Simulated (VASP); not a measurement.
# Ta (Im-3m) in VASP: notebook

Ta is run at these levels: LDA; tasks: single point.

All numbers are computed with VASP 6.6.1; they aren't measurements. Logs are shortened: lines on timing, memory, paths and dates and some standing lists are left out, and cuts for length are marked.

## 1. The cell of the first run

The structure is cubic, space group Im-3m (No. 229). The conventional cell has a = 3.256 Å, b = 3.256 Å, c = 3.256 Å, α = 90.00°, β = 90.00°, γ = 90.00°. Ta (site symmetry m-3m) has 14 Ta at 2.82 to 3.26 Å within 3.7 Å.

## 2. Single point, LDA

File INCAR:

```
PREC     = Accurate       # precision mode
ENCUT    = 500            # plane-wave cutoff, eV
EDIFF    = 1E-6           # SCF threshold, eV
ISMEAR   = -1             # smearing method
SIGMA    = 0.15           # smearing width, eV
LREAL    = False          # projectors in reciprocal space
LASPH    = True           # aspherical terms in the spheres
NELM     = 120            # most SCF steps
ALGO     = Normal         # electronic algorithm
ISIF     = 2              # what is computed and relaxed
LWAVE    = False          # write WAVECAR
LCHARG   = False          # write CHGCAR
NBANDS   = 12             # bands
GGA_COMPAT= False
```

File KPOINTS:

```
Automatic mesh
0
Gamma
  16 16 16
```

File POSCAR:

```
Ta
1.0
   -1.6277893555      1.6277893555      1.6277893555
    1.6277893555     -1.6277893555      1.6277893555
    1.6277893555      1.6277893555     -1.6277893555
Ta
1
Direct
    0.0000000000      0.0000000000      0.0000000000
```

Potentials or basis: VASP PAW LDA potentials, release 64 (Ta_pv).

Started as:

```bash
> cat potpaw_LDA.64/Ta_pv/POTCAR > POTCAR
> mpirun -np 1 vasp_std > vasp.out
```

OUTCAR:

```text
PREC = Accurate
   ENCUT = 500
   EDIFF = 1E-6
   ISMEAR = -1
   LREAL = False
   LASPH = True
   NELM = 120
   ISIF = 2

 ion  position               nearest neighbor table
   1  0.000  0.000  0.000-

  LATTYP: Found a body centered cubic cell.
 ALAT       =     3.2555787110

  Lattice vectors:

 A1 = (  -1.6277893555,   1.6277893555,   1.6277893555)
 A2 = (   1.6277893555,  -1.6277893555,   1.6277893555)
 A3 = (   1.6277893555,   1.6277893555,  -1.6277893555)

Analysis of symmetry for initial positions (statically):
=====================================================================
 Subroutine PRICEL returns:
 Original cell was already a primitive cell.

 Routine SETGRP: Setting up the symmetry group for a
 body centered cubic supercell.

 Subroutine GETGRP returns: Found 48 space group operations
 (whereof 48 operations were pure point group operations)
 out of a pool of 48 trial point group operations.

The static configuration has the point symmetry O_h .

Analysis of symmetry for dynamics (positions and initial velocities):
=====================================================================
 Subroutine PRICEL returns:
 Original cell was already a primitive cell.

 Routine SETGRP: Setting up the symmetry group for a
 body centered cubic supercell.

 Subroutine GETGRP returns: Found 48 space group operations
 (whereof 48 operations were pure point group operations)
 out of a pool of 48 trial point group operations.

The dynamic configuration has the point symmetry O_h .

 Subroutine INISYM returns: Found 48 space group operations
 (whereof 48 operations are pure point group operations),
 and found     1 'primitive' translations

----------------------------------------------------------------------------------------

                                     Primitive cell

  volume of cell :      17.2526

  direct lattice vectors                    reciprocal lattice vectors
    -1.627789356  1.627789356  1.627789356     0.000000000  0.307165051  0.307165051
     1.627789356 -1.627789356  1.627789356     0.307165051  0.000000000  0.307165051
     1.627789356  1.627789356 -1.627789356     0.307165051  0.307165051  0.000000000

  length of vectors
     2.819413868  2.819413868  2.819413868     0.434396981  0.434396981  0.434396981

  position of ions in fractional coordinates (direct lattice)
     0.000000000  0.000000000  0.000000000

  ion indices of the primitive-cell ions
   primitive index   ion index
                 1           1

----------------------------------------------------------------------------------------

 KPOINTS: Automatic mesh

Automatic generation of k-mesh.
 Grid dimensions read from file:
 generate k-points for:   16   16   16

 Generating k-lattice:

  Cartesian coordinates                     Fractional coordinates (reciprocal lattice)
     0.000000000  0.019197816  0.019197816     0.062500000  0.000000000  0.000000000
     0.019197816  0.000000000  0.019197816     0.000000000  0.062500000  0.000000000
     0.019197816  0.019197816  0.000000000     0.000000000  0.000000000  0.062500000

  Length of vectors
     0.027149811  0.027149811  0.027149811

  Shift w.r.t. Gamma in fractional coordinates (k-lattice)
     0.000000000  0.000000000  0.000000000

 Subroutine IBZKPT returns following result:
 ===========================================

 Found    145 irreducible k-points:

 Following reciprocal coordinates:
            Coordinates               Weight
  0.000000  0.000000  0.000000      1.000000
  0.062500  0.000000  0.000000     12.000000
  0.125000  0.000000  0.000000     12.000000
  0.187500  0.000000  0.000000     12.000000
  0.250000  0.000000  0.000000     12.000000
  0.312500  0.000000  0.000000     12.000000
[... 16 lines left out ...]
  0.187500  0.187500  0.000000     24.000000
  0.250000  0.187500 -0.000000     48.000000
 [... further k-points ...]
   k-points           NKPTS =    145   k-points in BZ     NKDIM =    145   number of bands    NBANDS=     12
   number of dos      NEDOS =    301   number of ions     NIONS =      1
   total plane-waves  NPLWV =  13824
   dimension x,y,z NGX =    24 NGY =   24 NGZ =   24
   dimension x,y,z NGXF=    48 NGYF=   48 NGZF=   48
   ions per type =               1
   NGX,Y,Z   is equivalent  to a cutoff of  14.15, 14.15, 14.15 a.u.
   NGXF,Y,Z  is equivalent  to a cutoff of  28.30, 28.30, 28.30 a.u.
 SYSTEM =  unknown system
   PREC   = accura    normal or accurate (medium, high low for compatibility)
   ISTART =      0    job   : 0-new  1-cont  2-samecut
   ICHARG =      2    charge: 1-file 2-atom 10-const
   ISPIN  =      1    spin polarized calculation?
   LNONCOLLINEAR =      F non collinear calculations
   LSORBIT =      F    spin-orbit coupling
   LASPH  =      T    aspherical Exc in radial PAW
   ENCUT  =  500.0 eV  36.75 Ry    6.06 a.u.   5.14  5.14  5.14*2*pi/ulx,y,z
   NELM   =    120;   NELMIN=  2; NELMDL= -5     # of ELM steps
   EDIFF  = 0.1E-05   stopping-criterion for ELM
   LREAL  =      F    real-space projection
   EDIFFG = 0.1E-04   stopping-criterion for IOM
   NSW    =      0    number of steps for IOM
   IBRION =     -1    ionic relax: 0-MD 1-quasi-New 2-CG
   NFREE  =      0    steps in history (QN), initial steepest desc. (CG)
   ISIF   =      2    stress and relaxation
   ISYM   =      2    0-nonsym 1-usesym 2-fastsym
   POTIM  = 0.5000    time-step for ionic-motion
   TEBEG  =    0.0;   TEEND  =   0.0 temperature during run
   PSTRESS=    0.0 pullay stress
   NELECT =      11.0000    total number of electrons
   NUPDOWN=      -1.0000    fix difference up-down
   EMIN   =  10.00;   EMAX   =-10.00  energy-range for DOS
   EFERMI =   0.00;   METHOD = LEGACY
   ISMEAR =    -1;   SIGMA  =   0.15  broadening in eV -4-tet -1-fermi 0-gaus
   EFERMI_NEDOS =   21; number of points for ismear=-14 and -15
   IALGO  =     38    algorithm
   IMIX   =      4    mixing-type and parameters
     AMIX     =   0.40;   BMIX     =  1.00
     AMIX_MAG =   1.60;   BMIX_MAG =  1.00
  volume/ion in A,a.u.               =      17.25       116.43
  Fermi-wavevector in a.u.,A,eV,Ry     =   1.409032  2.662684 27.012615  1.985371
  Thomas-Fermi vector in A             =   2.531129
   LORBIT       =      0    0 simple, 1 ext, 2 COOP (PROOUT), +10 PAW based schemes
   GGA     = CA    functional components
   LHFCALC =     F    Hartree Fock is set to
   AEXX    =    0.0000 exact exchange contribution
   IVDW    =     0    specifies the selected vdW correction
   LEPSILON=     F    determine dielectric tensor
   LRPA    =     F    only Hartree local field effects (RPA)
 non-spin polarized calculation
  energy-cutoff  :      500.00
  volume of cell :       17.25
 maximum number of plane-waves:       466
 NGX is ok and might be reduce to    24

 number of electron      11.0000000 magnetization

 Free energy of the ion-electron system (eV)
  ---------------------------------------------------
  ext. energy  EPLUGINS =         0.00000000
  ---------------------------------------------------
  free energy    TOTEN  =       -12.87366457 eV

  energy without entropy =      -12.78002157  energy(sigma->0) =      -12.82684307

 E-fermi :   5.7911     XC(G=0): -13.0154

 val. band max:        5.7872195104   @ k =   0.3125   0.0625   0.0000
 cond. band min:       5.8146533806   @ k =   0.3125   0.1250   0.1250
 fundamental gap:      0.0274338702
 Fermi energy:         5.7910508510

 k-point     1 :       0.0000    0.0000    0.0000
  band No.  band energies     occupation
      1     -26.9627      2.00000
      2     -26.9627      2.00000
      3     -26.9627      2.00000
      4      -2.2406      2.00000
      5       6.4325      0.02741
      6       6.4325      0.02741
      7       6.4325      0.02741
      8       9.8456      0.00000
      9       9.8456      0.00000
     10      19.6028      0.00000
     11      21.0374      0.00000
     12      21.0374      0.00000

 k-point     2 :       0.0625    0.0000    0.0000
  band No.  band energies     occupation
      1     -27.0204      2.00000
      2     -26.9802      2.00000
      3     -26.9631      2.00000
      4      -2.0548      2.00000
      5       6.3124      0.06004
      6       6.3995      0.03404
      7       6.6143      0.00824
      8       9.6486      0.00000
      9       9.8456      0.00000
     10      19.6028      0.00000
     11      21.2063      0.00000
     12      21.3585      0.00000

 k-point     3 :       0.1250    0.0000    0.0000
  band No.  band energies     occupation
      1     -27.1821      2.00000
      2     -27.0297      2.00000
      3     -26.9642      2.00000
      4      -1.5247      2.00000
      5       5.9891      0.42162
      6       6.2517      0.08867
      7       7.1525      0.00023
      8       9.2800      0.00000
      9       9.8588      0.00000
     10      19.6025      0.00000
     11      21.6118      0.00000
     12      22.2819      0.00000

 k-point     4 :       0.1875    0.0000    0.0000
  band No.  band energies     occupation
      1     -27.4171      2.00000
      2     -27.1029      2.00000
      3     -26.9658      2.00000
      4      -0.7371      2.00000
      5       5.5485      1.66876
      6       5.9398      0.54122
      7       8.0251      0.00000
      8       9.1115      0.00000
      9       9.9153      0.00000
     10      19.6020      0.00000
     11      21.8583      0.00000
     12      23.7120      0.00000

 k-point     5 :       0.2500    0.0000    0.0000
  band No.  band energies     occupation
      1     -27.6843      2.00000
      2     -27.1881      2.00000
      3     -26.9678      2.00000
      4       0.1384      2.00000
      5       5.0812      1.98254
      6       5.6393      1.46664
      7       9.1921      0.00000
      8       9.2429      0.00000
      9      10.0429      0.00000
     10      19.6004      0.00000
     11      21.3466      0.00000
     12      23.2172      0.00000
[... 228 lines left out ...]
      1     -28.2342      2.00000
      2     -27.4537      2.00000
      3     -27.0459      2.00000
      4       1.7312      2.00000
      5       4.2159      1.99994
      6       6.4370      0.02660
      7       9.5909      0.00000
      8      10.9799      0.00000
      9      14.1056      0.00000
     10      17.8332      0.00000
     11      19.3969      0.00000
     12      19.6236      0.00000

 k-point    22 :       0.4375    0.1250    0.0000
  band No.  band energies     occupation
      1     -28.2725      2.00000
      2     -27.4750      2.00000
      3     -27.0468      2.00000
      4       1.7205      2.00000
      5       4.1601      1.99996
      6       6.8033      0.00234
      7       9.5529      0.00000
      8      11.1514      0.00000
      9      14.6608      0.00000
     10      17.2980      0.00000
     11      19.0662      0.00000
     12      19.6157      0.00000

 k-point    23 :       0.1875    0.1875    0.0000
  band No.  band energies     occupation
      1     -27.9124      2.00000
      2     -27.2967      2.00000
      3     -27.0643      2.00000
      4       1.4174      2.00000
      5       4.6667      1.99889
      6       5.0581      1.98501
      7       8.8993      0.00000
      8      10.6794      0.00000
      9      11.3059      0.00000
     10      19.5907      0.00000
     11      20.4962      0.00000
     12      22.9846      0.00000

 k-point    24 :       0.2500    0.1875   -0.0000
  band No.  band energies     occupation
      1     -28.0478      2.00000
      2     -27.4121      2.00000
      3     -27.0827      2.00000
      4       2.0418      2.00000
      5       4.4021      1.99981
      6       5.1549      1.97162
      7       9.1749      0.00000
      8      10.7668      0.00000
      9      12.8439      0.00000
     10      19.1262      0.00000
     11      19.6351      0.00000
     12      21.9503      0.00000

 [... further k-points ...]

------------------------ aborting loop because EDIFF is reached ----------------------------------------

  FORCE on cell =-STRESS in cart. coord.  units (eV):
  Direction    XX          YY          ZZ          XY          YZ          ZX
  --------------------------------------------------------------------------------------
  -------------------------------------------------------------------------------------
  Total        0.0920920      0.0920920      0.0920920     -0.0000000     -0.0000000      0.0000000
  in kB        8.5522000      8.5522000      8.5522000     -0.0000000     -0.0000000      0.0000000
  external PRESSURE =       8.5522000 kB  Pullay stress =       0.0000000 kB

 VOLUME and BASIS-vectors are now :
 -----------------------------------------------------------------------------
  energy-cutoff  :      500.00
  volume of cell :       17.25
      direct lattice vectors                 reciprocal lattice vectors
    -1.627789356  1.627789356  1.627789356     0.000000000  0.307165051  0.307165051
     1.627789356 -1.627789356  1.627789356     0.307165051  0.000000000  0.307165051
     1.627789356  1.627789356 -1.627789356     0.307165051  0.307165051  0.000000000

 POSITION                                       TOTAL-FORCE (eV/Angst)
 -----------------------------------------------------------------------------------
      0.00000      0.00000      0.00000         0.000000     -0.000000      0.000000
 -----------------------------------------------------------------------------------
    total drift:                                0.000000      0.000000     -0.000000

  FREE ENERGIE OF THE ION-ELECTRON SYSTEM (eV)
  ---------------------------------------------------
  free  energy   TOTEN  =       -12.8736645681 eV

  energy  without entropy=      -12.7800215654  energy(sigma->0) =      -12.82684307
```

It took 14 s on 1 thread of Intel Xeon 8481C, shared host; peak memory 0.15 GiB.

Results:

```
Free energy            : -12.8737 eV
Pressure               : 0.9 GPa
Band gap on the k mesh : zero (an odd number of electrons rules out a gap without spin polarisation)
```

Levels at points of the mesh, in eV from the Fermi level:
```csv
k point,band 4,band 5,band 6,band 7,band 8,band 9
"(0.00, 0.00, 0.00)",-8.03,0.64,0.64,0.64,4.05,4.05
"(0.50, 0.00, 0.00)",-4.60,-1.74,1.92,3.97,5.03,8.15
"(0.50, 0.50, 0.50)",-4.11,-4.11,7.12,7.12,7.12,9.12
```

Caveat: spin-orbit coupling is left out, which moves the levels of the heavy elements.

## 3. Single point, LDA

This run uses another cell than the first one, of 17.12 Å³/atom.

File INCAR:

```
  PREC = Accurate
  ENCUT = 500
  EDIFF = 1E-6
  ISMEAR = 0
  SIGMA = 0.1
  LREAL = False
  LASPH = True
  NELM = 120
  ALGO = Normal
  ISIF = 2
  LWAVE = False
  LCHARG = True
  GGA = CA
  LELF = True
  LVHAR = True
  NBANDS = 12
  GGA_COMPAT = False
```

File KPOINTS:

```
Automatic mesh
0
Gamma
  8 8 8
```

File POSCAR:

```
Ta
1.0
   -1.6234893960      1.6234893960      1.6234893960
    1.6234893960     -1.6234893960      1.6234893960
    1.6234893960      1.6234893960     -1.6234893960
Ta
1
Direct
    0.0000000000      0.0000000000      0.0000000000
```

Potentials or basis: VASP PAW LDA potentials, release 64 (Ta_pv).

Started as:

```bash
> cat potpaw_LDA.64/Ta_pv/POTCAR > POTCAR
> mpirun -np 1 vasp_std > vasp.out
```

It took 4.3 s on 1 thread of Intel Xeon 8481C, shared host; peak memory 0.13 GiB.

Results (log left out):

| Quantity | Value |
| --- | --- |
| Free energy | -12.8673 eV |
| Pressure | 1.0 GPa |
| Band gap on the k mesh | zero (an odd number of electrons rules out a gap without spin polarisation) |

Levels at points of the mesh, in eV from the Fermi level:
| k point | band 1 | band 2 | band 3 | band 4 | band 5 | band 6 | band 7 | band 8 | band 9 | band 10 |
| --- | --- | --- | --- | --- | --- | --- | --- | --- | --- | --- |
| (0.00, 0.00, 0.00) | -32.62 | -32.62 | -32.62 | -7.96 | 0.74 | 0.74 | 0.74 | 4.18 | 4.18 | 13.94 |
| (0.50, 0.00, 0.00) | -34.03 | -33.08 | -32.63 | -4.53 | -1.67 | 2.06 | 4.10 | 5.17 | 8.33 | 12.33 |
| (0.50, 0.50, 0.50) | -33.60 | -33.60 | -33.60 | -4.06 | -4.06 | 7.28 | 7.28 | 7.28 | 9.30 | 9.30 |

Caveat: spin-orbit coupling is left out, which moves the levels of the heavy elements.

The gap in the log of VASP goes by the Fermi energy; the results here count the filled bands.